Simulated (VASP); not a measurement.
Here is a VASP 6.6.1 calculation.

Contents of POSCAR:

```
AlNi2
1.0
    3.8833997290      0.0035951518      0.0418942255
   -1.9385863717      3.3884637583     -0.0471705976
    0.0517010489     -0.0373684394      4.8005580549
Al Ni
2 4
Direct
    0.2941537104      0.6632884256      0.2007235568
    0.6449110229      0.3381219655      0.7998074840
    0.3446027989      0.6667203775      0.6613333698
    0.6806524236      0.3508336496      0.3190820269
    0.0036351624      0.0115259456      0.5067817283
   -0.0113019179     -0.0137502413      0.0178130097
```

File INCAR.step1:

```
PREC = Accurate ; ENCUT = 520
ISMEAR = 0 ; SIGMA = 0.1
LREAL = F ; LASPH = T
NELM = 100 ; NBANDS = 32
GGA = PE ; ALGO = Normal
EDIFF = 1E-4 ; LWAVE = T
LCHARG = F
```

File INCAR.step2:

```
PREC = Accurate ; ENCUT = 520
EDIFF = 1E-6 ; ISMEAR = 0
SIGMA = 0.1 ; LREAL = F
LASPH = T ; NELM = 100
ALGO = Normal ; ISIF = 2
LWAVE = F ; LCHARG = F
METAGGA = R2SCAN ; LMIXTAU = T
NBANDS = 32 ; ISTART = 1
```

KPOINTS

```
Automatic mesh
0
Gamma
  6 6 4
```

Potentials or basis: VASP PAW PBE potentials, release 64 (Al, Ni).

The run is started by

```sh
$ cat potpaw_PBE.64/Al/POTCAR potpaw_PBE.64/Ni/POTCAR > POTCAR
$ cp INCAR.step1 INCAR
$ mpirun -np 1 vasp_std > vasp.out
$ cp INCAR.step2 INCAR
$ mpirun -np 1 vasp_std > vasp.out
```

**Question.** Estimate the band gap on the k mesh.

**Answer.** Zero (bands 23 and 24 overlap by 4.52 eV).

**Question.** Estimate the largest force.

**Answer.** 2.693 eV/Å.

**Question.** Estimate the pressure.

**Answer.** 17.4 GPa.

Stress tensor (GPa, compression positive):
```
17.81  2.24 -0.65
 2.24 16.41 -0.80
-0.65 -0.80 18.01
```

Caveat: the cell stands under pressure; the PAW data sets were made with another functional, which shifts forces and pressure a little. Spin polarisation is off, so any magnetic state and its effect on volume and gap are missing.

Cost: the r2SCAN single point behind this (6 atoms in its input) took 4.8 min of wall time on one MPI rank of Intel Xeon 6975P-C (Granite Rapids). The host was shared with other jobs.
